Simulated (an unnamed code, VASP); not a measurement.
**One calculation of Si4Se3, two programs**

```xyz
7
Lattice="5.2033 0.0000 0.0000 0.0000 5.2033 0.0000 0.0000 0.0000 5.2033" Properties=species:S:1:pos:R:3 pbc="T T T"
Si    3.5127    3.5127    3.5127
Si    1.6906    1.6906    3.5127
Si    1.6906    3.5127    1.6906
Si    3.5127    1.6906    1.6906
Se    0.0000    0.0000    2.6017
Se    2.6017    0.0000    0.0000
Se    0.0000    2.6017    0.0000
```

Change from the starting cell: species swapped into the Ge3As4 type (P-43m, No. 215).

Alike in both runs: functional PBE; k mesh 3 × 3 × 3; occupations gaussian, width 0.2 eV; no spin polarisation.

The unnamed code relaxed the structure, and its values are those at the end. VASP's run is a single point on that final structure, the one shown.

|  | VASP | unnamed code |
| --- | --- | --- |
| version | VASP 6.6.1 | unnamed code |
| potentials or method | VASP PAW PBE potentials, release 64 (Si, Se) | scalar-relativistic, plane waves, PAW |
| plane-wave cutoff (eV) | 500 | 420 |
| valence electrons in the cell | 34 | 64 |

```tsv
	VASP	unnamed code	unnamed code less VASP
gap on the k mesh at the Fermi level (eV)	none	none	-
pressure (GPa)	0.0	0.0	-0.04
```

A gap of «none» marks a metal or a gap that the smearing closes. With one functional, cell and mesh, what is left measures potentials, basis and numerics. VASP's potentials hold 34 valence electrons a cell and the unnamed code's 64, so a difference there can come from the potentials and not from the codes.

The k mesh is coarse, so the values compare programs but aren't converged.

How long it took:

- unnamed code: 40 s of wall time on 1 thread of an Intel Xeon at 2.5 GHz (Skylake/Cascade Lake), started by `dft run input.yaml --threads 1 --pin off --max-ram 2560MiB --backend cpu --events-out ev --progress --plain --runs-dir out`.

Each run was timed once on a shared host, so it is rough. The unnamed code's time covers its whole relaxation, of 7 steps. The unnamed code was a development build.
